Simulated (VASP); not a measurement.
The system is SiC.

```
Si C
1.0
    -3.13063    0.00565   -0.01497
    -0.02456   -0.05459   -5.02314
     0.00978   -5.36873   -0.05762
Si C
4 4
Direct
  0.55460 0.49512 0.86231
  0.02565 0.49564 0.33925
  0.03791 0.97473 0.68783
  0.48368 0.01849 0.18642
  0.45510 0.06313 0.82442
  0.01006 0.13687 0.29468
  0.93916 0.64574 0.65464
  0.49384 0.63027 0.15045
```

| Property | Result |
| --- | --- |
| Program | VASP 6.6.1 |
| Task | relaxation of cell and atoms |
| Functional | PBE |
| Potentials or basis | VASP PAW PBE potentials, release 64 (Si, C) |
| Cutoff | 600 eV |
| k mesh | 4 × 4 × 4 |
| Occupations | gaussian, width 0.1 eV |
| Spin | no spin polarisation |

At the start: pressure 14.5 GPa; volume 10.55 Å³/atom.

Problem. How do energy, volume and symmetry change on relaxing?

Solution. Over 15 steps the energy falls by 601.0 meV/atom and the volume is 10.50 Å³/atom (-0.5 %); space group P1 (No. 1, to 0.1 Å) before, P6_3mc (No. 186, to 0.1 Å).

Step by step:
```csv
step,energy change (eV),largest force (eV/Å),pressure (GPa),volume (Å³)
1,0.0000,12.5053,14.46,84.41
2,-1.4782,3.8243,-11.00,96.51
3,-3.3736,3.2386,-8.05,89.64
4,-3.3806,3.1905,-7.80,89.47
5,-4.4713,1.6904,-0.96,84.74
6,-4.4733,1.5828,-1.42,84.92
7,-4.7558,1.0511,2.39,83.10
8,-4.7671,0.7845,1.58,83.38
9,-4.7961,0.2944,-0.90,84.33
10,-4.7991,0.1919,-0.36,84.11
11,-4.8051,0.1087,-0.06,83.99
12,-4.8055,0.1446,0.06,83.94
13,-4.8075,0.0428,0.06,83.94
14,-4.8075,0.0462,0.07,83.94
15,-4.8077,0.0234,-0.05,83.99
```

Final structure:
```xyz
8
Lattice="-3.0974 0.0001 -0.0007 0.0007 0.0008 -5.0702 -0.0002 -5.3479 -0.0010" Properties=species:S:1:pos:R:3 pbc="T T T"
Si   -1.5473   -4.4572   -2.5138
Si   -0.0003   -1.7835   -2.5128
Si   -3.0962   -3.5636   -5.0491
Si   -1.5493   -0.8892   -5.0481
C    -1.5476   -4.4527   -0.6069
C    -0.0019   -1.7786   -0.6061
C    -3.0958   -3.5682   -3.1420
C    -1.5488   -0.8944   -3.1409
```

Caveat: the k points lie up to 0.51 Å⁻¹ apart in the final cell.

Run time: the PBE cell relaxation behind this (8 atoms in its input) took 14 min on one MPI rank of AMD EPYC 7R13 (Zen 3). The command was `mpirun -np 1 vasp_std > vasp.out`. The host was shared with other jobs.
